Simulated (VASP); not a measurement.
Here is a VASP 6.6.1 calculation.

INCAR

```
PREC = Accurate ; ENCUT = 500
EDIFF = 1E-6 ; ISMEAR = 0
SIGMA = 0.02 ; LREAL = F
LASPH = T ; NELM = 120
ALGO = Normal ; ISIF = 2
LWAVE = F ; LCHARG = F
GGA = PE ; NBANDS = 11
GGA_COMPAT = F
```

File KPOINTS:

```
Automatic mesh
0
Gamma
  8 8 8
```

POSCAR

```
Si
1.0
    0.0000000000      2.7348308306      2.7348308306
    2.7348308306      0.0000000000      2.7348308306
    2.7348308306      2.7348308306      0.0000000000
Si
2
Direct
    0.0000000000      0.0000000000      0.0000000000
    0.2500000000      0.2500000000      0.2500000000
```

Potentials or basis: VASP PAW PBE potentials, release 64 (Si).

Launch:

```console
$ cat potpaw_PBE.64/Si/POTCAR > POTCAR
$ mpirun -np 1 vasp_std > vasp.out
```

(1) Predict the band gap on the k mesh.

(2) What does it give for the pressure?

## Answers

(1) 0.65 eV (least direct gap 2.56 eV).

(2) 0.0 GPa.

Cost: the PBE single point behind this (2 atoms in its input) took 9.1 s of wall time on one MPI rank of Intel Xeon 8481C. The host was shared, so the time is rough.
